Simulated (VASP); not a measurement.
Write the native input for VASP 6.6.1 that does the following.

```yaml
Task: single point
Functional: LDA
Potentials_or_basis: VASP PAW LDA potentials, release 64 (Si, O)
Cutoff: 520 eV
k_mesh: 6 × 6 × 4
Occupations: gaussian, width 0.02 eV
Spin: no spin polarisation
Dipole_correction: no
Further_INCAR_settings: ALGO = Normal; EDIFF = 1e-07; NBANDS = 44
```

The structure of SiO2 lies in POSCAR:

```
SiO2
1.0
    4.7998953558      0.0000000000      0.0000000000
    0.0000000000      4.7998953558      0.0000000000
    0.0000000000      0.0000000000      6.6719517639
Si O
4 8
Direct
    0.1820855911      0.1820855911      0.0000000000
    0.3179144089      0.6820855911      0.7500000000
    0.6820855911      0.3179144089      0.2500000000
    0.8179144089      0.8179144089      0.5000000000
    0.6404488227      0.7317364004      0.6953145810
    0.3595511773      0.2682635996      0.1953145810
    0.7317364004      0.6404488227      0.3046854190
    0.2317364004      0.8595511773      0.9453145810
    0.2682635996      0.3595511773      0.8046854190
    0.1404488227      0.7682635996      0.5546854190
    0.8595511773      0.2317364004      0.0546854190
    0.7682635996      0.1404488227      0.4453145810
```

This cell differs from its parent crystal: equal strain along all axes, cell held: -3.0 %, then relaxed in part.

These files were run (other wordings do the same):

INCAR

```
SYSTEM = SiO2
ALGO = Normal ; EDIFF = 1E-7
ENCUT = 520 ; GGA = CA
ISIF = 2 ; ISMEAR = 0
LASPH = .True. ; LCHARG = .True.
LELF = .True. ; LREAL = .False.
LVHAR = .True. ; LWAVE = .False.
NBANDS = 44 ; NELM = 100
PREC = Accurate ; SIGMA = 0.02
```

KPOINTS

```
k-points
0
Gamma
  6 6 4
  0 0 0
```

Potentials or basis: VASP PAW LDA potentials, release 64 (Si, O).

Command:

```console
$ cat potpaw_LDA.64/Si/POTCAR potpaw_LDA.64/O/POTCAR > POTCAR
$ mpirun -np 1 vasp_std > vasp.out
```

Results of the run:

| Item | Value |
| --- | --- |
| Pressure | 2.0 GPa |
| Largest force | 0.036 eV/Å |
| Band gap on the k mesh | 5.72 eV |

Caveat: the cell differs from its parent crystal (equal strain along all axes, cell held: -3.0 %, then relaxed in part).

It took 110 s on 1 thread of Intel(R) Xeon(R) 6975P-C (Granite Rapids), on a shared host, peak memory 0.27 GiB.
